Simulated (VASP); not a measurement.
A run of VASP 6.6.1 is set up as follows.

File POSCAR:

```
H27C12N
1.0
    8.8378360000      0.0000000000      0.0000000000
    0.0000000000      8.8378360000      0.0000000000
    0.0000000000      0.0000000000      8.8378360000
N H C
1 27 12
Direct
    0.3381823333      0.0407339534      0.2778847673
    0.4300260833      0.0096969439      0.2130159464
    0.2458859839      0.0539611733      0.2042920914
    0.3871196524      0.1302015561      0.3327624545
   -0.0247685067      0.1345578261      0.8203139321
    0.1561241915      0.0809021575      0.8929448340
    0.1079562916      0.1374205179      0.5364774816
    0.2748184058      0.0612593400      0.6376900409
    0.7337429660      0.7749521489      0.1696116561
    0.6932013674      0.8589093529      0.3587529798
    0.4833649323      0.6481111439      0.1857694576
    0.4540138559      0.7469249260      0.3718896798
    0.1049351900      0.6334129758      0.7133194144
    0.0590642325      0.4591508600      0.6077279551
    0.1652667010      0.7664432786      0.4912062184
    0.1310954401      0.6102964572      0.3708260710
    0.5338637196      0.5900426303      0.6972295028
    0.4843267062      0.3804777550      0.7535894533
    0.7347839448      0.4945667695      0.5594016454
    0.6859597757      0.3026532739      0.6005429383
    0.8729399369      0.3147489951      0.0896712725
    1.0022136641      0.3036829378      0.2521092267
    0.8327038429      0.0638278420      0.0820676012
    0.9425610523      0.0103532132      0.2575969955
    0.5854826906      0.9023589032      0.9080277118
    0.6174248990      1.0587433394      0.7786408347
    0.7660698841      0.7539515329      0.7687854810
    0.8073016969      0.8989304622      0.6345218445
    0.0965507846      0.1106039985      0.7792292140
    0.1628792388      0.1071302975      0.6445808680
    0.6565294943      0.7964166794      0.2585135094
    0.5302089788      0.7208325658      0.2759951644
    0.1066550681      0.5769964503      0.6122652649
    0.1313330548      0.6500007468      0.4821542287
    0.5493878818      0.4664263967      0.6965732335
    0.6619606881      0.4180774570      0.6092441634
    0.9181206802      0.2433061668      0.1902275625
    0.8968485045      0.0985422223      0.1760838287
    0.6435738341      0.9421310828      0.8176322801
    0.7438811944      0.8635258676      0.7394909795
```

Contents of INCAR.step1:

```
SYSTEM = H27C12N
  ALGO = Normal
  EDIFF = 1E-4
  ENCUT = 520
  GGA = PE
  ISMEAR = -1
  LASPH = .TRUE.
  LCHARG = .FALSE.
  LREAL = Auto
  LWAVE = .TRUE.
  NBANDS = 66
  NELM = 100
  PREC = Accurate
  SIGMA = 0.02
```

INCAR.step2

```
SYSTEM = H27C12N
  ALGO = Normal
  EDIFF = 1E-6
  ENCUT = 520
  ISIF = 2
  ISMEAR = -1
  ISTART = 1
  IVDW = 12
  LASPH = .TRUE.
  LCHARG = .FALSE.
  LMIXTAU = .TRUE.
  LREAL = Auto
  LWAVE = .FALSE.
  METAGGA = R2SCAN
  NBANDS = 66
  NELM = 100
  PREC = Accurate
  SIGMA = 0.02
  VDW_A1 = 0.49484001
  VDW_A2 = 5.73083694
  VDW_S6 = 1.0
  VDW_S8 = 0.78981345
```

The input KPOINTS:

```
k-points
0
G
  1 1 1
  0 0 0
```

Potentials or basis: VASP PAW PBE potentials, release 64 (N, H, C).

Run with:

```sh
$ cat potpaw_PBE.64/N/POTCAR potpaw_PBE.64/H/POTCAR potpaw_PBE.64/C/POTCAR > POTCAR
$ cp INCAR.step1 INCAR
$ mpirun -np 1 vasp_gam > vasp.out
$ cp INCAR.step2 INCAR
$ mpirun -np 1 vasp_gam > vasp.out
```

Question: Predict the largest force.

Answer: 4.300 eV/Å.

Question: What does it give for the band gap on the k mesh?

Answer: 5.00 eV.

Question: Estimate the pressure.

Answer: 0.1 GPa.

Question: Estimate the dispersion energy per atom.

Answer: -0.014 eV.

Forces in eV/Å, atoms in the order of the input:
```
N    0.698 -0.662 -0.910
H   -0.744 -0.414  0.078
H    1.276  0.781  1.181
H   -1.357  0.385 -0.307
H    1.423  0.128 -1.597
H   -0.238  0.186 -2.081
H    0.133 -0.190  0.648
H    0.599  0.131 -0.189
H    0.598  0.082 -0.796
H    0.233  0.345 -0.551
H    0.252  0.174  0.503
H    0.477 -0.416 -0.466
H    0.208  1.102  2.221
H    0.741  0.902  0.329
H    0.156  0.555 -0.088
H   -0.251 -1.042 -1.212
H   -0.549 -0.666  0.598
H   -0.634  0.446  0.327
H    1.247  1.260 -1.208
H    0.406 -1.526 -0.259
H    0.436 -0.796  1.681
H    0.105  0.054  1.124
H   -0.856 -0.875 -0.689
H   -0.453  0.972 -1.002
H   -1.391 -1.172  2.410
H    0.029 -0.609  0.457
H    0.617 -2.580  0.774
H   -0.805  0.147  1.189
C   -1.016 -0.256  3.290
C   -0.884 -0.017 -0.103
C    0.579 -0.024  1.672
C   -2.058 -0.267 -0.375
C   -1.336 -2.334 -3.356
C    0.458  0.868  2.110
C    0.761  0.371 -0.838
C   -1.242  0.103  1.366
C   -0.014  2.719 -2.989
C    0.838 -2.079  1.889
C    1.248  2.588 -3.171
C    0.311  1.627 -1.664
```

Caveat: the k points lie up to 0.71 Å⁻¹ apart; the atoms stand as in a frame of molecular dynamics; the PAW data sets were made with another functional, which shifts forces and pressure a little.

Run time: the r2SCAN+D3(BJ) single point behind this (40 atoms in its input) needed 4.5 min (wall time) on one MPI rank of Intel Xeon Platinum 8559C (Emerald Rapids). The host was shared with other jobs, which can slow a run.
